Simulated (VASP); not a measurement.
**AgBr: single point with BLYP+D4**

AgBr:

```
Ag Br
1.0
     0.00000    2.92644    2.92644
     2.92644    0.00000    2.92644
     2.92644    2.92644    0.00000
Ag Br
1 1
Direct
  0.00000 0.00000 0.00000
  0.50000 0.50000 0.50000
```

```
Program             : VASP 6.6.1
Task                : single point
Functional          : BLYP
Dispersion          : D4
Potentials or basis : VASP PAW PBE potentials, release 64 (Ag, Br)
Cutoff              : 500 eV
k mesh              : 8 × 8 × 8
Occupations         : fermi-dirac, width 0.05 eV
Spin                : no spin polarisation
```

- Pressure: -1.3 GPa
- Band gap on the k mesh: 0.75 eV (least direct gap 2.45 eV)
- Dispersion energy per atom: -0.675 eV

Levels at points of the mesh, in eV from the valence-band top:
```
           k point  band 6  band 7  band 8  band 9  band 10  band 11  band 12  band 13
(0.00, 0.00, 0.00)   -2.60   -1.70   -1.70   -1.70     0.75    10.12    10.12    10.12
(0.50, 0.00, 0.00)   -2.34   -2.02    0.00    0.00     4.09     6.17     6.94     6.94
(0.50, 0.50, 0.00)   -2.46   -2.25   -2.25   -2.18     1.69     7.44     8.99    10.78
```

Run time: 40 s on 1 thread of Intel Xeon 8259CL, on a shared host, peak memory 0.18 GiB.

Caveat: semilocal functionals underestimate gaps, and a narrow one can read as zero; the PAW data sets were made with another functional, which shifts forces and pressure a little. A hybrid or GW would open this gap; BLYP tends to underestimate it.
